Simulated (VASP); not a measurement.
# V2O5 (I4/mmm) in VASP: single point with PBE

Aim: the single point of V2O5 with PBE.

Everything below comes from runs of VASP 6.6.1. Logs are shortened: lines on timing, memory, paths and dates and some standing lists are left out, and cuts for length are marked.

### 1 The cell of the first run

The structure is tetragonal, space group I4/mmm (No. 139). Conventional cell: a = 4.971 Å, b = 4.971 Å, c = 8.811 Å, α = 90.00°, β = 90.00°, γ = 90.00°. V (site symmetry 4mm) has 5 O at 1.76 to 1.81 Å within 2.3 Å. O (site symmetry 2/m) has 2 V at 1.81 Å and 4 O at 2.49 Å within 2.5 Å. Within 2.3 Å of O (site symmetry 4/mmm) lie 2 V at 1.76 Å.

The cell was built from a structure type or drawn by symmetry, and may not be a known phase.

### 2 Single point, PBE

Input file INCAR:

```
  ALGO = Normal
  EDIFF = 1E-6
  ENCUT = 520
  GGA = PE
  ISIF = 2
  ISMEAR = 0
  LASPH = True
  LCHARG = True
  LELF = True
  LREAL = False
  LVHAR = True
  LWAVE = False
  NBANDS = 37
  NELM = 100
  PREC = Accurate
  SIGMA = 0.1
```

Input file KPOINTS:

```
k-points
0
Gamma
  10 10 10
```

Input file POSCAR:

```
V2O5
1.0
   -2.4854970933      2.4854970933      4.4054219732
    2.4854970933     -2.4854970933      4.4054219732
    2.4854970933      2.4854970933     -4.4054219732
V O
2 5
Direct
    0.3005340570      0.3005340570      0.0000000000
    0.6994659430      0.6994659430      0.0000000000
    0.0000000000      0.0000000000      0.5000000000
    0.5000000000      0.0000000000      0.0000000000
    0.0000000000      0.5000000000      0.0000000000
    0.5000000000      0.5000000000      0.5000000000
    0.5000000000      0.5000000000      0.0000000000
```

Potentials or basis: VASP PAW PBE potentials, release 64 (V_sv, O).

On the command line:

```bash
> cat potpaw_PBE.64/V_sv/POTCAR potpaw_PBE.64/O/POTCAR > POTCAR
> mpirun -np 1 vasp_std > vasp.out
```

OUTCAR:

```text
EDIFF = 1E-6
   ENCUT = 520
   GGA = PE
   ISIF = 2
   ISMEAR = 0
   LASPH = True
   LREAL = False
   NELM = 100
   PREC = Accurate

 ion  position               nearest neighbor table
   1  0.301  0.301  0.000-   7 1.76   5 1.81   6 1.81   4 1.81   3 1.81
   2  0.699  0.699  0.000-   7 1.76   4 1.81   5 1.81   3 1.81   6 1.81
   3  0.000  0.000  0.500-   1 1.81   2 1.81
   4  0.500  0.000  0.000-   1 1.81   2 1.81
   5  0.000  0.500  0.000-   1 1.81   2 1.81
   6  0.500  0.500  0.500-   2 1.81   1 1.81
   7  0.500  0.500  0.000-   1 1.76   2 1.76

  LATTYP: Found a body centered tetragonal cell.
 ALAT       =     4.9709941866
 C/A-ratio  =     1.7724510663

  Lattice vectors:

 A1 = (  -2.4854970933,   2.4854970933,   4.4054219732)
 A2 = (   2.4854970933,  -2.4854970933,   4.4054219732)
 A3 = (   2.4854970933,   2.4854970933,  -4.4054219732)

Analysis of symmetry for initial positions (statically):
=====================================================================
 Subroutine PRICEL returns:
 Original cell was already a primitive cell.

 Routine SETGRP: Setting up the symmetry group for a
 body centered tetragonal supercell.

 Subroutine GETGRP returns: Found 16 space group operations
 (whereof 16 operations were pure point group operations)
 out of a pool of 16 trial point group operations.

The static configuration has the point symmetry D_4h.

Analysis of symmetry for dynamics (positions and initial velocities):
=====================================================================
 Subroutine PRICEL returns:
 Original cell was already a primitive cell.

 Routine SETGRP: Setting up the symmetry group for a
 body centered tetragonal supercell.

 Subroutine GETGRP returns: Found 16 space group operations
 (whereof 16 operations were pure point group operations)
 out of a pool of 16 trial point group operations.

The dynamic configuration has the point symmetry D_4h.

 Subroutine INISYM returns: Found 16 space group operations
 (whereof 16 operations are pure point group operations),
 and found     1 'primitive' translations

----------------------------------------------------------------------------------------

                                     Primitive cell

  volume of cell :     108.8614

  direct lattice vectors                    reciprocal lattice vectors
    -2.485497093  2.485497093  4.405421973     0.000000000  0.201167003  0.113496506
     2.485497093 -2.485497093  4.405421973     0.201167003  0.000000000  0.113496506
     2.485497093  2.485497093 -4.405421973     0.201167003  0.201167003  0.000000000

  length of vectors
     5.635879201  5.635879201  5.635879201     0.230975366  0.230975366  0.284493103

  position of ions in fractional coordinates (direct lattice)
     0.300534057  0.300534057  0.000000000
     0.699465943  0.699465943  0.000000000
     0.000000000  0.000000000  0.500000000
     0.500000000  0.000000000  0.000000000
     0.000000000  0.500000000  0.000000000
     0.500000000  0.500000000  0.500000000
     0.500000000  0.500000000  0.000000000

  ion indices of the primitive-cell ions
   primitive index   ion index
                 1           1
                 2           2
                 3           3
                 4           4
                 5           5
                 6           6
                 7           7

----------------------------------------------------------------------------------------

 KPOINTS: k-points

Automatic generation of k-mesh.
 Grid dimensions read from file:
 generate k-points for:   10   10   10

 Generating k-lattice:

  Cartesian coordinates                     Fractional coordinates (reciprocal lattice)
     0.000000000  0.020116700  0.011349651     0.100000000  0.000000000 -0.000000000
     0.020116700  0.000000000  0.011349651     0.000000000  0.100000000 -0.000000000
     0.020116700  0.020116700  0.000000000     0.000000000  0.000000000  0.100000000

  Length of vectors
     0.023097537  0.023097537  0.028449310

  Shift w.r.t. Gamma in fractional coordinates (k-lattice)
     0.000000000  0.000000000  0.000000000

 Subroutine IBZKPT returns following result:
 ===========================================

 Found    102 irreducible k-points:

 Following reciprocal coordinates:
            Coordinates               Weight
  0.000000  0.000000  0.000000      1.000000
  0.100000 -0.000000  0.000000      8.000000
  0.200000 -0.000000  0.000000      8.000000
  0.300000  0.000000  0.000000      8.000000
  0.400000  0.000000 -0.000000      8.000000
  0.500000 -0.000000  0.000000      4.000000
[... 16 lines left out ...]
  0.300000  0.300000  0.000000      8.000000
  0.400000  0.300000  0.000000     16.000000
 [... further k-points ...]
   k-points           NKPTS =    102   k-points in BZ     NKDIM =    102   number of bands    NBANDS=     37
   number of dos      NEDOS =    301   number of ions     NIONS =      7
   total plane-waves  NPLWV =  74088
   dimension x,y,z NGX =    42 NGY =   42 NGZ =   42
   dimension x,y,z NGXF=    84 NGYF=   84 NGZF=   84
   ions per type =               2   5
   NGX,Y,Z   is equivalent  to a cutoff of  12.39, 12.39, 12.39 a.u.
   NGXF,Y,Z  is equivalent  to a cutoff of  24.78, 24.78, 24.78 a.u.
 SYSTEM =  unknown system
   PREC   = accura    normal or accurate (medium, high low for compatibility)
   ISTART =      0    job   : 0-new  1-cont  2-samecut
   ICHARG =      2    charge: 1-file 2-atom 10-const
   ISPIN  =      1    spin polarized calculation?
   LNONCOLLINEAR =      F non collinear calculations
   LSORBIT =      F    spin-orbit coupling
   LASPH  =      T    aspherical Exc in radial PAW
   ENCUT  =  520.0 eV  38.22 Ry    6.18 a.u.  10.48 10.48 10.48*2*pi/ulx,y,z
   NELM   =    100;   NELMIN=  2; NELMDL= -5     # of ELM steps
   EDIFF  = 0.1E-05   stopping-criterion for ELM
   LREAL  =      F    real-space projection
   EDIFFG = 0.1E-04   stopping-criterion for IOM
   NSW    =      0    number of steps for IOM
   IBRION =     -1    ionic relax: 0-MD 1-quasi-New 2-CG
   NFREE  =      0    steps in history (QN), initial steepest desc. (CG)
   ISIF   =      2    stress and relaxation
   ISYM   =      2    0-nonsym 1-usesym 2-fastsym
   POTIM  = 0.5000    time-step for ionic-motion
   TEBEG  =    0.0;   TEEND  =   0.0 temperature during run
   PSTRESS=    0.0 pullay stress
   NELECT =      56.0000    total number of electrons
   NUPDOWN=      -1.0000    fix difference up-down
   EMIN   =  10.00;   EMAX   =-10.00  energy-range for DOS
   EFERMI =   0.00;   METHOD = LEGACY
   ISMEAR =     0;   SIGMA  =   0.10  broadening in eV -4-tet -1-fermi 0-gaus
   EFERMI_NEDOS =   21; number of points for ismear=-14 and -15
   IALGO  =     38    algorithm
   IMIX   =      4    mixing-type and parameters
     AMIX     =   0.40;   BMIX     =  1.00
     AMIX_MAG =   1.60;   BMIX_MAG =  1.00
  volume/ion in A,a.u.               =      15.55       104.95
  Fermi-wavevector in a.u.,A,eV,Ry     =   1.311735  2.478820 23.410853  1.720649
  Thomas-Fermi vector in A             =   2.442176
   LORBIT       =      0    0 simple, 1 ext, 2 COOP (PROOUT), +10 PAW based schemes
   GGA     = PE    functional components
   LHFCALC =     F    Hartree Fock is set to
   AEXX    =    0.0000 exact exchange contribution
   IVDW    =     0    specifies the selected vdW correction
   LEPSILON=     F    determine dielectric tensor
   LRPA    =     F    only Hartree local field effects (RPA)
 non-spin polarized calculation
 Gauss-broadening in eV      SIGMA  =   0.10
  energy-cutoff  :      520.00
  volume of cell :      108.86
 maximum number of plane-waves:      2953
 NGX is ok and might be reduce to    42
   NGX = 21   NGY = 21   NGZ = 21

 number of electron      55.9999998 magnetization

 Free energy of the ion-electron system (eV)
  ---------------------------------------------------
  ext. energy  EPLUGINS =         0.00000000
  ---------------------------------------------------
  free energy    TOTEN  =       -57.60023457 eV

  energy without entropy =      -57.58749855  energy(sigma->0) =      -57.59386656

 E-fermi :   1.0127     XC(G=0):  -8.5061

 val. band max:        0.9691121876   @ k =  -0.2000   0.2000   0.0000
 cond. band min:       1.0204931106   @ k =   0.5000   0.4000   0.0000
 fundamental gap:      0.0513809230
 Fermi energy:         1.0126959450

 k-point     1 :       0.0000    0.0000    0.0000
  band No.  band energies     occupation
      1     -64.7643      2.00000
      2     -64.7597      2.00000
      3     -38.7820      2.00000
      4     -38.7332      2.00000
      5     -38.5810      2.00000
      6     -38.5810      2.00000
[... 29 lines left out ...]
     36       4.2486      0.00000
     37       5.8630      0.00000

 k-point     2 :       0.1000   -0.0000    0.0000
  band No.  band energies     occupation
      1     -64.7642      2.00000
      2     -64.7598      2.00000
      3     -38.7820      2.00000
      4     -38.7334      2.00000
      5     -38.5798      2.00000
      6     -38.5797      2.00000
[... 29 lines left out ...]
     36       4.2663      0.00000
     37       5.6673      0.00000

 k-point     3 :       0.2000   -0.0000    0.0000
  band No.  band energies     occupation
      1     -64.7639      2.00000
      2     -64.7601      2.00000
      3     -38.7819      2.00000
      4     -38.7338      2.00000
      5     -38.5762      2.00000
      6     -38.5761      2.00000
[... 29 lines left out ...]
     36       4.4043      0.00000
     37       5.4740      0.00000
[... 761 lines left out ...]
 k-point    23 :       0.3000    0.3000    0.0000
  band No.  band energies     occupation
      1     -64.7627      2.00000
      2     -64.7613      2.00000
      3     -38.7813      2.00000
      4     -38.7345      2.00000
      5     -38.5849      2.00000
      6     -38.5658      2.00000
[... 29 lines left out ...]
     36       4.2580      0.00000
     37       5.3476      0.00000

 k-point    24 :       0.4000    0.3000    0.0000
  band No.  band energies     occupation
      1     -64.7625      2.00000
      2     -64.7614      2.00000
      3     -38.7812      2.00000
      4     -38.7345      2.00000
      5     -38.5843      2.00000
      6     -38.5732      2.00000
[... 29 lines left out ...]
     36       4.1304      0.00000
     37       5.7287      0.00000

 [... further k-points ...]

------------------------ aborting loop because EDIFF is reached ----------------------------------------

  FORCE on cell =-STRESS in cart. coord.  units (eV):
  Direction    XX          YY          ZZ          XY          YZ          ZX
  --------------------------------------------------------------------------------------
  -------------------------------------------------------------------------------------
  Total        0.5386391      0.5386391      0.3343107      0.0000000     -0.0000000      0.0000000
  in kB        7.9274663      7.9274663      4.9202462      0.0000000     -0.0000000      0.0000000
  external PRESSURE =       6.9250596 kB  Pullay stress =       0.0000000 kB

 VOLUME and BASIS-vectors are now :
 -----------------------------------------------------------------------------
  energy-cutoff  :      520.00
  volume of cell :      108.86
      direct lattice vectors                 reciprocal lattice vectors
    -2.485497093  2.485497093  4.405421973     0.000000000  0.201167003  0.113496506
     2.485497093 -2.485497093  4.405421973     0.201167003  0.000000000  0.113496506
     2.485497093  2.485497093 -4.405421973     0.201167003  0.201167003  0.000000000

 POSITION                                       TOTAL-FORCE (eV/Angst)
 -----------------------------------------------------------------------------------
      0.00000      0.00000      2.64796         0.000000      0.000000     -0.032739
      0.00000      0.00000      6.16289         0.000000      0.000000      0.032739
      1.24275      1.24275     -2.20271        -0.000000     -0.000000      0.000000
     -1.24275      1.24275      2.20271        -0.000000     -0.000000      0.000000
      1.24275     -1.24275      2.20271        -0.000000     -0.000000     -0.000000
      1.24275      1.24275      2.20271        -0.000000     -0.000000     -0.000000
      0.00000      0.00000      4.40542        -0.000000     -0.000000     -0.000000
 -----------------------------------------------------------------------------------
    total drift:                               -0.000000     -0.000000      0.000000

  FREE ENERGIE OF THE ION-ELECTRON SYSTEM (eV)
  ---------------------------------------------------
  free  energy   TOTEN  =       -57.6002345710 eV

  energy  without entropy=      -57.5874985547  energy(sigma->0) =      -57.59386656
```

Wall time 6.6 min (1 thread of Intel Xeon Platinum 8488C (Sapphire Rapids), shared host); peak memory 0.46 GiB.

What came out:

* Free energy: -57.6002 eV
* Pressure: 0.7 GPa
* Largest force: 0.033 eV/Å
* Band gap on the k mesh: zero (bands 28 and 29 overlap by 0.18 eV)

Forces in eV/Å, atoms in the order of the input:
```
V    0.000  0.000 -0.033
V    0.000  0.000  0.033
O    0.000  0.000  0.000
O    0.000  0.000  0.000
O    0.000  0.000  0.000
O    0.000  0.000  0.000
O    0.000  0.000  0.000
```

Stress tensor (GPa, compression positive):
```
0.79 0.00 0.00
0.00 0.79 0.00
0.00 0.00 0.49
```

Levels at points of the mesh, in eV from the Fermi level:
```tsv
k point	band 25	band 26	band 27	band 28	band 29	band 30	band 31	band 32
(0.00, 0.00, 0.00)	-1.41	-1.09	-1.09	-0.25	-0.14	-0.14	0.17	0.69
(0.50, 0.00, 0.00)	-2.68	-1.94	-0.79	-0.74	0.89	1.34	1.62	1.62
(0.50, 0.50, 0.00)	-2.66	-2.37	-2.35	-1.89	-0.10	1.50	1.51	2.16
(0.50, 0.50, 0.50)	-1.47	-1.15	-1.15	-0.21	0.17	1.43	1.43	2.19
```

Caveat: the run has no spin polarisation; semilocal functionals often make such compounds metallic where correlation or magnetic order opens a gap, which also shifts bond lengths. With open d or f shells a metallic result of PBE can be an artefact of self-interaction; +U or a hybrid may open a gap.
